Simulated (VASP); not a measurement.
# Mn (Pm-3m) in VASP: further runs, part 2 of 2

VASP 6.6.1. Earlier steps stand in the parts before.

### 3 Single point, r2SCAN

This run uses another cell than the first one, of 11.54 Å³/atom, 1.042 times its volume.

Input file POSCAR:

```
Mn
1.0
    2.2595922788      0.0000000000      0.0000000000
    0.0000000000      2.2595922788      0.0000000000
    0.0000000000      0.0000000000      2.2595922788
Mn
1
Direct
    0.0000000000      0.0000000000      0.0000000000
```

Input file INCAR.step1:

```
PREC = Accurate ; ENCUT = 520
ISMEAR = -1 ; SIGMA = 0.1
LREAL = F ; LASPH = T
NELM = 60 ; NBANDS = 12
GGA = PE ; ALGO = Normal
EDIFF = 1E-4 ; LWAVE = T
LCHARG = F
```

Input file INCAR.step2:

```
PREC = Accurate ; ENCUT = 520
EDIFF = 1E-6 ; ISMEAR = -1
SIGMA = 0.1 ; LREAL = F
LASPH = T ; NELM = 60
ALGO = Normal ; ISIF = 2
LWAVE = F ; LCHARG = F
METAGGA = R2SCAN ; LMIXTAU = T
NBANDS = 12 ; ISTART = 1
```

Input file KPOINTS:

```
regular mesh
0
Gamma
  16 16 16
```

Potentials or basis: VASP PAW PBE potentials, release 64 (Mn_pv).

Started as:

```
> cat potpaw_PBE.64/Mn_pv/POTCAR > POTCAR
> cp INCAR.step1 INCAR
> mpirun -np 1 vasp_std > vasp.out
> cp INCAR.step2 INCAR
> mpirun -np 1 vasp_std > vasp.out
```

OUTCAR:

```text
PREC = Accurate
   ENCUT = 520
   EDIFF = 1E-6
   ISMEAR = -1
   LREAL = F
   LASPH = T
   NELM = 60
   ISIF = 2
   METAGGA = R2SCAN
   ISTART = 1

 ion  position               nearest neighbor table
   1  0.000  0.000  0.000-

  LATTYP: Found a simple cubic cell.
 ALAT       =     2.2595922788

  Lattice vectors:

 A1 = (   2.2595922788,   0.0000000000,   0.0000000000)
 A2 = (   0.0000000000,   2.2595922788,   0.0000000000)
 A3 = (   0.0000000000,   0.0000000000,   2.2595922788)

Analysis of symmetry for initial positions (statically):
=====================================================================
 Subroutine PRICEL returns:
 Original cell was already a primitive cell.

 Routine SETGRP: Setting up the symmetry group for a
 simple cubic supercell.

 Subroutine GETGRP returns: Found 48 space group operations
 (whereof 48 operations were pure point group operations)
 out of a pool of 48 trial point group operations.

The static configuration has the point symmetry O_h .

Analysis of symmetry for dynamics (positions and initial velocities):
=====================================================================
 Subroutine PRICEL returns:
 Original cell was already a primitive cell.

 Routine SETGRP: Setting up the symmetry group for a
 simple cubic supercell.

 Subroutine GETGRP returns: Found 48 space group operations
 (whereof 48 operations were pure point group operations)
 out of a pool of 48 trial point group operations.

The dynamic configuration has the point symmetry O_h .

 Subroutine INISYM returns: Found 48 space group operations
 (whereof 48 operations are pure point group operations),
 and found     1 'primitive' translations

----------------------------------------------------------------------------------------

                                     Primitive cell

[... 112 lines left out ...]
   LORBIT       =      0    0 simple, 1 ext, 2 COOP (PROOUT), +10 PAW based schemes
   METAGGA = R2SCAN    functional components
   LHFCALC =     F    Hartree Fock is set to
   AEXX    =    0.0000 exact exchange contribution
   IVDW    =     0    specifies the selected vdW correction
   LEPSILON=     F    determine dielectric tensor
   LRPA    =     F    only Hartree local field effects (RPA)
 non-spin polarized calculation
  energy-cutoff  :      520.00
  volume of cell :       11.54
 maximum number of plane-waves:       320
 NGX is ok and might be reduce to    18
   NGX =  9   NGY =  9   NGZ =  9

 number of electron      13.0000026 magnetization

 Free energy of the ion-electron system (eV)
  ---------------------------------------------------
  ext. energy  EPLUGINS =         0.00000000
  ---------------------------------------------------
  free energy    TOTEN  =       -13.38977844 eV

  energy without entropy =      -13.33524990  energy(sigma->0) =      -13.36251417

 E-fermi :   9.8869     XC(G=0): -14.7202

 val. band max:        9.8839576436   @ k =   0.3750   0.2500   0.0625
 cond. band min:       9.8907637522   @ k =   0.4375   0.1250   0.0000
 fundamental gap:      0.0068061086
 Fermi energy:         9.8869156134

 k-point     1 :       0.0000    0.0000    0.0000
  band No.  band energies     occupation
      1     -39.6648      2.00000
      2     -39.6648      2.00000
      3     -39.6648      2.00000
      4       1.1997      2.00000
      5       5.6958      2.00000
      6       5.6958      2.00000
      7      11.7178      0.00000
      8      11.7178      0.00000
      9      11.7178      0.00000
     10      31.6460      0.00000
     11      31.6460      0.00000
     12      31.6460      0.00000
[... 331 lines left out ...]
 k-point    24 :       0.5000    0.1250    0.0000
  band No.  band energies     occupation
      1     -40.6417      2.00000
      2     -39.7191      2.00000
      3     -39.5652      2.00000
      4       6.2729      2.00000
      5       6.9472      2.00000
      6       7.3011      2.00000
      7       9.8263      1.29433
      8      11.1579      0.00001
      9      11.6172      0.00000
     10      16.9258      0.00000
     11      31.9811      0.00000
     12      36.6750      0.00000

 [... further k-points ...]

------------------------ aborting loop because EDIFF is reached ----------------------------------------

  FORCE on cell =-STRESS in cart. coord.  units (eV):
  Direction    XX          YY          ZZ          XY          YZ          ZX
  --------------------------------------------------------------------------------------
  -------------------------------------------------------------------------------------
  Total        0.0610186      0.0610186      0.0610186      0.0000000     -0.0000000      0.0000000
  in kB        8.4738888      8.4738888      8.4738888      0.0000000     -0.0000000      0.0000000
  external PRESSURE =       8.4738888 kB  Pullay stress =       0.0000000 kB

 VOLUME and BASIS-vectors are now :
 -----------------------------------------------------------------------------
  energy-cutoff  :      520.00
  volume of cell :       11.54
      direct lattice vectors                 reciprocal lattice vectors
     2.259592279  0.000000000  0.000000000     0.442557717  0.000000000  0.000000000
     0.000000000  2.259592279  0.000000000     0.000000000  0.442557717  0.000000000
     0.000000000  0.000000000  2.259592279     0.000000000  0.000000000  0.442557717

 POSITION                                       TOTAL-FORCE (eV/Angst)
 -----------------------------------------------------------------------------------
      0.00000      0.00000      0.00000         0.000000      0.000000      0.000000
 -----------------------------------------------------------------------------------
    total drift:                               -0.000000      0.000000      0.000000

  FREE ENERGIE OF THE ION-ELECTRON SYSTEM (eV)
  ---------------------------------------------------
  free  energy   TOTEN  =       -13.3897784372 eV

  energy  without entropy=      -13.3352498979  energy(sigma->0) =      -13.36251417
```

OUTCAR.step1:

```text
PREC = Accurate
   ENCUT = 520
   ISMEAR = -1
   LREAL = F
   LASPH = T
   NELM = 60
[... 574 lines left out ...]

 POSITION                                       TOTAL-FORCE (eV/Angst)
 -----------------------------------------------------------------------------------
      0.00000      0.00000      0.00000         0.000000      0.000000      0.000000
 -----------------------------------------------------------------------------------
    total drift:                                0.000000      0.000000      0.000000

  FREE ENERGIE OF THE ION-ELECTRON SYSTEM (eV)
  ---------------------------------------------------
  free  energy   TOTEN  =        -8.0774797944 eV

  energy  without entropy=       -8.0175609736  energy(sigma->0) =       -8.04752038
```

It took 55 s on 1 thread of Intel Xeon Platinum 8259CL at 2.50GHz (Skylake/Cascade Lake), shared host; peak memory 0.13 GiB.

Results:

| Property | Result |
| --- | --- |
| Free energy | -13.3898 eV |
| Pressure | 0.8 GPa |

Caveat: the PAW data sets were made with another functional, which shifts forces and pressure a little; the run has no spin polarisation.
